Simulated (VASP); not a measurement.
# CuF3 in VASP: notebook, part 2 of 2

VASP 6.6.1. The steps go on from the part before.

### 3 Single point, PBE, collinear spin (atom 8 (F) moved 0.05 Å along x)

Input file INCAR:

```
PREC = Accurate
ENCUT = 520
EDIFF = 1E-7
ISMEAR = 0
SIGMA = 0.05
LREAL = F
LASPH = T
NELM = 150
ALGO = Normal
ISIF = 2
LWAVE = F
LCHARG = F
ISPIN = 2
MAGMOM = 0.78 -0.78 0 0 0 0 0 0
LORBIT = 11
LMAXMIX = 4
GGA = PE
NBANDS = 46
KPAR = 4
```

Input file KPOINTS:

```
regular mesh
0
Gamma
  10 10 5
```

Input file POSCAR:

```
CuF3
1.0
    3.7897726989      0.0000000000      3.7897726989
    0.0000000000      3.7897726989      3.7897726989
    0.0000000000      0.0000000000      7.5795453978
Cu F
2 6
Direct
    0.0000000000      0.0000000000      0.0000000000
    0.0000000000      0.0000000000      0.5000000000
    0.5000000000      0.0000000000      0.7500000000
    0.0000000000      0.0000000000      0.2500000000
    0.0000000000      0.5000000000      0.7500000000
    0.5000000000      0.0000000000      0.2500000000
    0.0000000000      0.0000000000      0.7500000000
    0.0131934034      0.5000000000      0.2434032983
```

Potentials or basis: VASP PAW PBE potentials, release 64 (Cu, F).

Started as:

```
> cat potpaw_PBE.64/Cu/POTCAR potpaw_PBE.64/F/POTCAR > POTCAR
> mpirun -np 4 vasp_std > vasp.out
```

OUTCAR:

```text
PREC = Accurate
   ENCUT = 520
   EDIFF = 1E-7
   ISMEAR = 0
   LREAL = F
   LASPH = T
   NELM = 150
   ISIF = 2
   ISPIN = 2
   LORBIT = 11
   GGA = PE

 ion  position               nearest neighbor table
   1  0.000  0.000  0.000-   3 1.89   4 1.89   5 1.89   7 1.89   6 1.89   8 1.90
   2  0.000  0.000  0.500-   4 1.89   6 1.89   7 1.89   5 1.89   3 1.89   8 1.90
   3  0.500  0.000  0.750-   2 1.89   1 1.89
   4  0.000  0.000  0.250-   1 1.89   2 1.89
   5  0.000  0.500  0.750-   2 1.89   1 1.89
   6  0.500  0.000  0.250-   1 1.89   2 1.89
   7  0.000  0.000  0.750-   1 1.89   2 1.89
   8  0.013  0.500  0.243-   1 1.90   2 1.90

  LATTYP: Found a face centered cubic cell.
 ALAT       =     7.5795453978

  Lattice vectors:

 A1 = (   3.7897726989,  -3.7897726989,   0.0000000000)
 A2 = (   3.7897726989,   0.0000000000,   3.7897726989)
 A3 = (   0.0000000000,  -3.7897726989,   3.7897726989)

Analysis of symmetry for initial positions (statically):
=====================================================================
 Subroutine PRICEL returns:
 Original cell was already a primitive cell.

[... 2484 lines left out ...]
 -----------------------------------------------------------------------------
  energy-cutoff  :      520.00
  volume of cell :      108.86
      direct lattice vectors                 reciprocal lattice vectors
     3.789772699  0.000000000  3.789772699     0.263868068  0.000000000  0.000000000
     0.000000000  3.789772699  3.789772699     0.000000000  0.263868068  0.000000000
     0.000000000  0.000000000  7.579545398    -0.131934034 -0.131934034  0.131934034

 POSITION                                       TOTAL-FORCE (eV/Angst)
 -----------------------------------------------------------------------------------
      0.00000      0.00000      0.00000         0.006156     -0.003134      0.000000
      0.00000      0.00000      3.78977         0.006156      0.003134     -0.000000
      1.89489      0.00000      7.57955         0.037211      0.050878      0.000000
      0.00000      0.00000      1.89489        -0.008716     -0.000000     -0.000000
      0.00000      1.89489      7.57955        -0.003381     -0.000000     -0.000000
      1.89489      0.00000      3.78977         0.037211     -0.050878     -0.000000
      0.00000      0.00000      5.68466        -0.008716     -0.000000     -0.000000
      0.05000      1.89489      3.78977        -0.065919     -0.000000      0.000000
 -----------------------------------------------------------------------------------
    total drift:                               -0.000217     -0.000000     -0.000063

  FREE ENERGIE OF THE ION-ELECTRON SYSTEM (eV)
  ---------------------------------------------------
  free  energy   TOTEN  =       -28.8294384282 eV

  energy  without entropy=      -28.8294365834  energy(sigma->0) =      -28.82943751

 total charge

# of ion       s       p       d       tot
------------------------------------------
    1        0.332   0.452   8.865   9.648
    2        0.332   0.452   8.865   9.648
    3        1.740   4.311   0.000   6.051
    4        1.740   4.311   0.000   6.051
    5        1.740   4.311   0.000   6.051
    6        1.740   4.311   0.000   6.051
    7        1.740   4.311   0.000   6.051
    8        1.740   4.310   0.000   6.051
--------------------------------------------------
tot         11.105  26.768  17.729  55.603

 magnetization (x)

# of ion       s       p       d       tot
------------------------------------------
    1       -0.011  -0.015   0.669   0.643
    2        0.011   0.015  -0.669  -0.643
    3       -0.000  -0.001   0.000  -0.001
    4        0.000   0.000   0.000   0.000
    5        0.000   0.000   0.000   0.000
    6        0.000   0.001   0.000   0.001
    7        0.000   0.000   0.000   0.000
    8        0.000   0.000   0.000   0.000
--------------------------------------------------
tot          0.000   0.000   0.000   0.000
```

stdout:

```text
POSCAR found type information on POSCAR CuF
 POSCAR found :  2 types and       8 ions
 scaLAPACK will be used
 LDA part: xc-table for (Slater+PW92), standard interpolation
 POSCAR, INCAR and KPOINTS ok, starting setup
 FFT: planning ... GRIDC
 FFT: planning ... GRID_SOFT
 FFT: planning ... GRID
 WAVECAR not read
 entering main loop
```

Run time: 3.9 min. Hardware: 4 MPI ranks of Intel Xeon 6975P-C (Granite Rapids), shared host; peak memory 0.85 GiB.

What came out:

```
Free energy                                           : -28.8294 eV
Pressure                                              : 0.4 GPa
Largest force                                         : 0.066 eV/Å
Band gap on the k mesh                                : 0.25 eV
Net moment                                            : 0.00 μB per cell
Site moments                                          : Cu +0.64, -0.64; F -0.00, +0.00 (each value once) μB
Valence electrons inside the program's atomic spheres : Cu 9.65; F 6.05
```

Forces on the atoms (eV/Å):
```
Cu   0.006 -0.003  0.000
Cu   0.006  0.003  0.000
F    0.037  0.051  0.000
F   -0.009  0.000  0.000
F   -0.003  0.000  0.000
F    0.037 -0.051  0.000
F   -0.009  0.000  0.000
F   -0.066  0.000  0.000
```

Levels at points of the mesh, in eV from the valence-band top:
Spin up:
| k point | band 29 | band 30 | band 31 | band 32 | band 33 | band 34 | band 35 | band 36 |
| --- | --- | --- | --- | --- | --- | --- | --- | --- |
| (0.00, 0.00, 0.00) | -0.50 | -0.18 | -0.18 | -0.18 | 1.81 | 1.81 | 7.20 | 12.00 |
| (0.50, 0.00, 0.00) | -0.37 | -0.23 | -0.23 | -0.19 | 0.26 | 1.81 | 10.23 | 11.16 |
| (0.00, 0.50, 0.00) | -0.37 | -0.23 | -0.23 | -0.19 | 0.26 | 1.81 | 10.23 | 11.16 |
| (0.50, 0.50, 0.00) | -0.37 | -0.23 | -0.23 | -0.19 | 0.26 | 1.80 | 10.23 | 11.16 |
Spin down:
| k point | band 28 | band 29 | band 30 | band 31 | band 32 | band 33 | band 34 | band 35 | band 36 | band 37 |
| --- | --- | --- | --- | --- | --- | --- | --- | --- | --- | --- |
| (0.00, 0.00, 0.00) | -0.50 | -0.50 | -0.18 | -0.18 | -0.18 | 1.81 | 1.81 | 7.20 | 12.00 | 12.67 |
| (0.50, 0.00, 0.00) | -0.38 | -0.37 | -0.23 | -0.23 | -0.19 | 0.26 | 1.81 | 10.23 | 11.16 | 12.70 |
| (0.00, 0.50, 0.00) | -0.37 | -0.37 | -0.23 | -0.23 | -0.19 | 0.26 | 1.81 | 10.23 | 11.16 | 12.70 |
| (0.50, 0.50, 0.00) | -0.38 | -0.37 | -0.23 | -0.23 | -0.19 | 0.26 | 1.80 | 10.23 | 11.16 | 12.69 |

Caveat: the cell differs from its parent crystal (atom 8 (F) moved 0.05 Å along x).
